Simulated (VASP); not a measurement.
# LaSCl in VASP: single point with PBE+D3(BJ)

Aim: the single point of LaSCl with PBE+D3(BJ).

All numbers are computed with VASP 6.6.1; they aren't measurements. Logs are shortened: lines on timing, memory, paths and dates and some standing lists are left out, and cuts for length are marked.

## 1. The cell of the first run

The cell holds a slab with vacuum, 3 atoms: a = 4.300 Å, b = 4.148 Å, c = 32.000 Å, α = 90.00°, β = 90.00°, γ = 121.22°.

## 2. Single point, PBE+D3(BJ) (strain along x +0.050, then relaxed in part)

INCAR reads:

```
SYSTEM = LaSCl
PREC     = Accurate       ! precision mode
ENCUT    = 400            ! plane-wave cutoff, eV
EDIFF    = 1E-6           ! SCF threshold, eV
ISMEAR   = 0              ! smearing method
SIGMA    = 0.02           ! smearing width, eV
LREAL    = .False.        ! projectors in reciprocal space
LASPH    = .True.         ! aspherical terms in the spheres
NELM     = 200            ! most SCF steps
ALGO     = Normal         ! electronic algorithm
ISIF     = 2              ! what is computed and relaxed
LWAVE    = .False.        ! write WAVECAR
LCHARG   = .True.         ! write CHGCAR
LDIPOL   = .True.       
IDIPOL   = 3            
DIPOL    = 0.5 0.5 0.500
GGA      = PE             ! functional
IVDW     = 12             ! dispersion correction
LELF     = .True.         ! ELF
LVHAR    = .True.       
LVACPOTAV= .True.       
NBANDS   = 19             ! bands
GGA_COMPAT= .False.      
LMAXMIX  = 6              ! l up to which the mixer works
NELMDL   = -8
```

KPOINTS reads:

```
Automatic mesh
0
Gamma
  6 6 1
  0 0 0
```

POSCAR reads:

```
LaSCl
1.0
    4.3001698837      0.0000000000      0.0000000000
   -2.1500849418      3.5467203427      0.0000000000
    0.0000000000      0.0000000000     32.0000000000
La S Cl
1 1 1
Direct
   -0.0017405702     -0.0034811405      0.5051033515
    0.3381774910      0.6763549819      0.5483824880
    0.3302297460      0.6604594919      0.4465141604
```

Potentials or basis: VASP PAW PBE potentials, release 64 (La, S, Cl).

Launch:

```console
$ cat potpaw_PBE.64/La/POTCAR potpaw_PBE.64/S/POTCAR potpaw_PBE.64/Cl/POTCAR > POTCAR
$ mpirun -np 1 vasp_std > vasp.out
```

OUTCAR:

```text
SYSTEM = LaSCl
   PREC = Accurate
   ENCUT = 400
   EDIFF = 1E-6
   ISMEAR = 0
   LREAL = .False.
   LASPH = .True.
   NELM = 200
   ISIF = 2
   GGA = PE
   IVDW = 12
   NELMDL = -8
 IVDW          = 12

 ion  position               nearest neighbor table
   1  0.998  0.997  0.505-   2 2.78   2 2.80   2 2.80   3 3.01   3 3.09   3 3.09
   2  0.338  0.676  0.548-   1 2.78   1 2.80   1 2.80
   3  0.330  0.660  0.447-   1 3.01   1 3.09   1 3.09

  Warning from LATTYP: Monoclinic adjustment (A1->A3, A2->A1, A3->A2)!
  LATTYP: Found a base centered orthorhombic cell.
 ALAT       =     4.3001698837
 B/A-ratio  =     1.6495721977
 C/A-ratio  =     7.4415664649

  Lattice vectors:

 A1 = (   2.1500849418,  -3.5467203427,   0.0000000000)
 A2 = (   2.1500849419,   3.5467203427,   0.0000000000)
 A3 = (   0.0000000000,   0.0000000000,  32.0000000000)

Analysis of symmetry for initial positions (statically):
=====================================================================
 Subroutine PRICEL returns:
 Original cell was already a primitive cell.

 Routine SETGRP: Setting up the symmetry group for a
 base centered orthorhombic supercell.

 Subroutine GETGRP returns: Found  2 space group operations
 (whereof  2 operations were pure point group operations)
 out of a pool of  8 trial point group operations.

The static configuration has the point symmetry C_1h.

Analysis of symmetry for dynamics (positions and initial velocities):
=====================================================================
 Subroutine PRICEL returns:
 Original cell was already a primitive cell.

 Routine SETGRP: Setting up the symmetry group for a
 base centered orthorhombic supercell.

 Subroutine GETGRP returns: Found  2 space group operations
 (whereof  2 operations were pure point group operations)
 out of a pool of  8 trial point group operations.

The dynamic configuration has the point symmetry C_1h.

 Subroutine INISYM returns: Found  2 space group operations
 (whereof  2 operations are pure point group operations),
 and found     1 'primitive' translations

----------------------------------------------------------------------------------------

                                     Primitive cell

  volume of cell :     488.0480

  direct lattice vectors                    reciprocal lattice vectors
     4.300169884  0.000000000  0.000000000     0.232548952  0.140975310  0.000000000
    -2.150084942  3.546720343  0.000000000     0.000000000  0.281950620  0.000000000
     0.000000000  0.000000000 32.000000000     0.000000000  0.000000000  0.031250000

  length of vectors
     4.300169884  4.147540289 32.000000000     0.271943106  0.281950620  0.031250000

  position of ions in fractional coordinates (direct lattice)
     0.998259430  0.996518859  0.505103351
     0.338177491  0.676354982  0.548382488
     0.330229746  0.660459492  0.446514160

  ion indices of the primitive-cell ions
   primitive index   ion index
                 1           1
                 2           2
                 3           3

----------------------------------------------------------------------------------------

 KPOINTS: Automatic mesh

Automatic generation of k-mesh.
 Grid dimensions read from file:
 generate k-points for:    6    6    1

 Generating k-lattice:

  Cartesian coordinates                     Fractional coordinates (reciprocal lattice)
     0.038758159  0.023495885  0.000000000     0.166666667 -0.000000000  0.000000000
     0.000000000  0.046991770  0.000000000     0.000000000  0.166666667  0.000000000
     0.000000000  0.000000000  0.031250000     0.000000000  0.000000000  1.000000000

  Length of vectors
     0.045323851  0.046991770  0.031250000

  Shift w.r.t. Gamma in fractional coordinates (k-lattice)
     0.000000000  0.000000000  0.000000000

 Subroutine IBZKPT returns following result:
 ===========================================

 Found     13 irreducible k-points:

 Following reciprocal coordinates:
            Coordinates               Weight
  0.000000  0.000000  0.000000      1.000000
  0.166667  0.000000  0.000000      4.000000
  0.333333 -0.000000  0.000000      4.000000
  0.500000 -0.000000  0.000000      2.000000
  0.000000  0.166667  0.000000      2.000000
  0.166667  0.166667  0.000000      4.000000
  0.333333  0.166667  0.000000      4.000000
  0.500000  0.166667  0.000000      4.000000
 -0.333333  0.166667  0.000000      2.000000
  0.000000  0.333333  0.000000      2.000000
  0.166667  0.333333  0.000000      4.000000
  0.333333  0.333333  0.000000      2.000000
  0.000000  0.500000  0.000000      1.000000
   k-points           NKPTS =     13   k-points in BZ     NKDIM =     13   number of bands    NBANDS=     19
   number of dos      NEDOS =    301   number of ions     NIONS =      3
   total plane-waves  NPLWV = 164640
   dimension x,y,z NGX =    28 NGY =   28 NGZ =  210
   dimension x,y,z NGXF=    56 NGYF=   56 NGZF=  420
   ions per type =               1   1   1
   NGX,Y,Z   is equivalent  to a cutoff of  10.82, 11.22, 10.91 a.u.
   NGXF,Y,Z  is equivalent  to a cutoff of  21.65, 22.45, 21.82 a.u.
 SYSTEM =  LaSCl
   PREC   = accura    normal or accurate (medium, high low for compatibility)
   ISTART =      0    job   : 0-new  1-cont  2-samecut
   ICHARG =      2    charge: 1-file 2-atom 10-const
   ISPIN  =      1    spin polarized calculation?
   LNONCOLLINEAR =      F non collinear calculations
   LSORBIT =      F    spin-orbit coupling
   LASPH  =      T    aspherical Exc in radial PAW
   ENCUT  =  400.0 eV  29.40 Ry    5.42 a.u.   7.01  6.76 52.18*2*pi/ulx,y,z
   NELM   =    200;   NELMIN=  2; NELMDL= -8     # of ELM steps
   EDIFF  = 0.1E-05   stopping-criterion for ELM
   LREAL  =      F    real-space projection
   EDIFFG = 0.1E-04   stopping-criterion for IOM
   NSW    =      0    number of steps for IOM
   IBRION =     -1    ionic relax: 0-MD 1-quasi-New 2-CG
   NFREE  =      0    steps in history (QN), initial steepest desc. (CG)
   ISIF   =      2    stress and relaxation
   ISYM   =      2    0-nonsym 1-usesym 2-fastsym
   POTIM  = 0.5000    time-step for ionic-motion
   TEBEG  =    0.0;   TEEND  =   0.0 temperature during run
   PSTRESS=    0.0 pullay stress
   NELECT =      24.0000    total number of electrons
   NUPDOWN=      -1.0000    fix difference up-down
   EMIN   =  10.00;   EMAX   =-10.00  energy-range for DOS
   EFERMI =   0.00;   METHOD = LEGACY
   ISMEAR =     0;   SIGMA  =   0.02  broadening in eV -4-tet -1-fermi 0-gaus
   EFERMI_NEDOS =   21; number of points for ismear=-14 and -15
   IALGO  =     38    algorithm
   IMIX   =      4    mixing-type and parameters
     AMIX     =   0.40;   BMIX     =  1.00
     AMIX_MAG =   1.60;   BMIX_MAG =  1.00
  volume/ion in A,a.u.               =     162.68      1097.84
  Fermi-wavevector in a.u.,A,eV,Ry     =   0.599779  1.133417  4.894485  0.359735
  Thomas-Fermi vector in A             =   1.651389
   LORBIT       =      0    0 simple, 1 ext, 2 COOP (PROOUT), +10 PAW based schemes
   GGA     = PE    functional components
   LHFCALC =     F    Hartree Fock is set to
   AEXX    =    0.0000 exact exchange contribution
   IVDW    =    12    specifies the selected vdW correction
   LEPSILON=     F    determine dielectric tensor
   LRPA    =     F    only Hartree local field effects (RPA)
 non-spin polarized calculation
 Gauss-broadening in eV      SIGMA  =   0.02
  energy-cutoff  :      400.00
  volume of cell :      488.05
 maximum number of plane-waves:      8903
   NGX = 13   NGY = 13   NGZ =105

 number of electron      24.0000006 magnetization

 dipolmoment           0.000000      0.000000      0.038724 electrons x Angstroem

 Free energy of the ion-electron system (eV)
  ---------------------------------------------------
  ext. energy  EPLUGINS =         0.00000000
  ---------------------------------------------------
  free energy    TOTEN  =       -16.81091671 eV

  energy without entropy =      -16.81091671  energy(sigma->0) =      -16.81091671

 E-fermi :  -5.0464     XC(G=0):  -1.9044

 val. band max:       -5.1667306171   @ k =   0.3333   0.3333   0.0000
 cond. band min:      -2.5792170604   @ k =   0.3333   0.3333   0.0000
 fundamental gap:      2.5875135566
 Fermi energy:        -5.0463945759

 k-point     1 :       0.0000    0.0000    0.0000
  band No.  band energies     occupation
      1     -36.5982      2.00000
      2     -20.6833      2.00000
      3     -20.1687      2.00000
      4     -20.1606      2.00000
      5     -18.8645      2.00000
      6     -15.1029      2.00000
[... 11 lines left out ...]
     18      -1.6264      0.00000
     19      -1.5954      0.00000

 k-point     2 :       0.1667    0.0000    0.0000
  band No.  band energies     occupation
      1     -36.5885      2.00000
      2     -20.6118      2.00000
      3     -20.4006      2.00000
      4     -20.1872      2.00000
      5     -18.7940      2.00000
      6     -15.0537      2.00000
[... 11 lines left out ...]
     18      -1.6383      0.00000
     19      -1.5935      0.00000

 k-point     3 :       0.3333   -0.0000    0.0000
  band No.  band energies     occupation
      1     -36.5691      2.00000
      2     -20.7921      2.00000
      3     -20.4287      2.00000
      4     -20.2386      2.00000
      5     -18.7656      2.00000
      6     -14.9679      2.00000
[... 11 lines left out ...]
     18      -1.6627      0.00000
     19      -1.5766      0.00000

 k-point     4 :       0.5000   -0.0000    0.0000
  band No.  band energies     occupation
      1     -36.5593      2.00000
      2     -20.9525      2.00000
      3     -20.3326      2.00000
      4     -20.2639      2.00000
      5     -18.7906      2.00000
      6     -14.9311      2.00000
[... 165 lines left out ...]
     18      -1.6546      0.00000
     19      -1.5780      0.00000

 k-point    12 :       0.3333    0.3333    0.0000
  band No.  band energies     occupation
      1     -36.5515      2.00000
      2     -20.9031      2.00000
      3     -20.4718      2.00000
      4     -20.2667      2.00000
      5     -18.7930      2.00000
      6     -14.8871      2.00000
[... 11 lines left out ...]
     18      -1.6698      0.00000
     19      -1.5766      0.00000

 k-point    13 :       0.0000    0.5000    0.0000
  band No.  band energies     occupation
      1     -36.5514      2.00000
      2     -20.9744      2.00000
      3     -20.3122      2.00000
      4     -20.2922      2.00000
      5     -18.8042      2.00000
      6     -14.9594      2.00000
[... 11 lines left out ...]
     18      -1.6695      0.00000
     19      -1.5762      0.00000

------------------------ aborting loop because EDIFF is reached ----------------------------------------

 Edisp (eV)   -0.51021

 E8    (eV) :    -0.2426

  FORCE on cell =-STRESS in cart. coord.  units (eV):
  Direction    XX          YY          ZZ          XY          YZ          ZX
  --------------------------------------------------------------------------------------
  -------------------------------------------------------------------------------------
  Total      -1.71205    -1.00755    -0.04399    -0.00000     0.00861     0.00000
  in kB      -5.62037    -3.30762    -0.14442    -0.00000     0.02828     0.00000
  external pressure =       -3.02 kB  Pullay stress =        0.00 kB

 VOLUME and BASIS-vectors are now :
 -----------------------------------------------------------------------------
  energy-cutoff  :      400.00
  volume of cell :      488.05
      direct lattice vectors                 reciprocal lattice vectors
     4.300169884  0.000000000  0.000000000     0.232548952  0.140975310  0.000000000
    -2.150084942  3.546720343  0.000000000     0.000000000  0.281950620  0.000000000
     0.000000000  0.000000000 32.000000000     0.000000000  0.000000000  0.031250000

 POSITION                                       TOTAL-FORCE (eV/Angst)
 -----------------------------------------------------------------------------------
      2.15008      3.53437     16.16331         0.000000      0.003157      0.004462
      0.00000      2.39884     17.54824         0.000000      0.000597     -0.008028
      0.00000      2.34247     14.28845        -0.000000     -0.003754      0.003565
 -----------------------------------------------------------------------------------
    total drift:                               -0.000001     -0.002605     -0.000462

  FREE ENERGIE OF THE ION-ELECTRON SYSTEM (eV)
  ---------------------------------------------------
  free  energy   TOTEN  =       -17.3211263931 eV

  energy  without entropy=      -17.3211263931  energy(sigma->0) =      -17.32112639

 vacuum level on the upper side and lower side of the slab         2.081         1.621
```

Run time: 3.6 min. Hardware: 1 thread of Intel Xeon 8481C, shared host; peak memory 0.47 GiB.

Results:

```yaml
Free_energy: -17.3211 eV
Largest_force: 0.008 eV/Å
Band_gap_on_the_k_mesh: 2.59 eV
Dispersion_energy_per_atom: -0.170 eV
```

Forces in eV/Å, atoms in the order of the input:
```
La   0.000  0.003  0.004
S    0.000  0.001 -0.008
Cl   0.000 -0.004  0.004
```

Levels at points of the mesh, in eV from the valence-band top:
```
           k point  band 8  band 9  band 10  band 11  band 12  band 13  band 14  band 15  band 16  band 17
(0.00, 0.00, 0.00)   -2.14   -2.05    -0.99    -0.83    -0.41     2.71     3.37     3.42     3.45     3.50
(0.50, 0.00, 0.00)   -2.50   -2.18    -1.02    -0.52    -0.10     2.69     3.26     3.34     3.42     3.47
(0.00, 0.50, 0.00)   -2.52   -2.30    -1.03    -0.65    -0.12     2.82     3.22     3.36     3.42     3.48
```

Caveat: the cell differs from its parent crystal (strain along x +0.050, then relaxed in part); spin-orbit coupling is left out, which moves the levels of the heavy elements.
